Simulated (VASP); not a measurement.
Here is a VASP 6.6.1 calculation.

File INCAR:

```
  PREC = Accurate
  ENCUT = 600
  EDIFF = 1E-6
  ISMEAR = 0
  SIGMA = 0.2
  LREAL = F
  LASPH = T
  NELM = 120
  ALGO = Normal
  ISIF = 2
  LWAVE = F
  LCHARG = F
  GGA = PE
  NBANDS = 19
  GGA_COMPAT = F
```

KPOINTS

```
Automatic mesh
0
Gamma
  5 5 5
```

POSCAR

```
SiO3
1.0
    3.4746515289      0.0000000000      0.0000000000
    0.0000000000      3.4746515289      0.0000000000
    0.0000000000      0.0000000000      3.4746515289
Si O
1 3
Direct
    0.0000000000      0.0000000000      0.0000000000
    0.5000000000      0.0000000000      0.0000000000
    0.0000000000      0.5000000000      0.0000000000
    0.0000000000      0.0000000000      0.5000000000
```

Potentials or basis: VASP PAW PBE potentials, release 64 (Si, O).

Run with:

```bash
$ cat potpaw_PBE.64/Si/POTCAR potpaw_PBE.64/O/POTCAR > POTCAR
$ mpirun -np 1 vasp_std > vasp.out
```

Problem. What does it give for the pressure?

Solution. -0.3 GPa.

Problem. Predict the band gap on the k mesh.

Solution. Zero (band 11 reaches 2.74 eV, above the bottom of band 12 at 1.66 eV).

Caveat: the k points lie up to 0.36 Å⁻¹ apart.

The PBE single point behind this (4 atoms in its input) needed 4.8 s (wall time) on one MPI rank of Intel Xeon 6975P-C (Granite Rapids). The host was shared, so the time is rough.
